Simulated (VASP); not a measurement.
Set up this calculation in VASP 6.6.1, as the native input.

```
Task                   : single point
Functional             : PBE
Potentials or basis    : VASP PAW PBE potentials, release 64 (Bi_d, Te, O)
Cutoff                 : 520 eV
k mesh                 : 12 × 12 × 2
Occupations            : gaussian, width 0.1 eV
Spin                   : no spin polarisation
Dipole correction      : no
Further INCAR settings : ALGO = Normal; EDIFF = 1e-06; NBANDS = 39
```

The structure of Bi2Te2O3 lies in POSCAR:

```
Bi2Te2O3
1.0
    3.6418842837      0.0000000000      0.0000000000
   -1.8209421419      3.1539643073      0.0000000000
    0.0000000000      0.0000000000     14.4547351563
Bi Te O
2 2 3
Direct
    0.3333333333      0.6666666667      0.1100147288
    0.6666666667      0.3333333333      0.8899852712
    0.0000000000      0.0000000000      0.4092683891
    0.0000000000      0.0000000000      0.5907316109
    0.6666666667      0.3333333333      0.1751541668
    0.3333333333      0.6666666667      0.8248458332
    0.0000000000      0.0000000000      0.0000000000
```

The input as run:

INCAR

```
PREC = Accurate
ENCUT = 520
EDIFF = 1E-6
ISMEAR = 0
SIGMA = 0.1
LREAL = False
LASPH = True
NELM = 60
ALGO = Normal
ISIF = 2
LWAVE = False
LCHARG = False
GGA = PE
NBANDS = 39
```

KPOINTS

```
regular mesh
0
Gamma
  12 12 2
```

Potentials or basis: VASP PAW PBE potentials, release 64 (Bi_d, Te, O).

Launch:

```bash
$ cat potpaw_PBE.64/Bi_d/POTCAR potpaw_PBE.64/Te/POTCAR potpaw_PBE.64/O/POTCAR > POTCAR
$ mpirun -np 1 vasp_std > vasp.out
```

It gave:

- Pressure: 0.1 GPa
- Largest force: 0.023 eV/Å
- Band gap on the k mesh: zero (bands 30 and 31 overlap by 2.16 eV)

Caveat: spin-orbit coupling is left out, which moves the levels of the heavy elements; this functional lacks dispersion, which binds layers or chains, so the pressure and a relaxed spacing across them are unreliable.

Wall time 2.3 min on 1 thread of AMD EPYC 9R45 96-Core Processor (Zen 5), with other jobs on the host, peak memory 0.38 GiB.
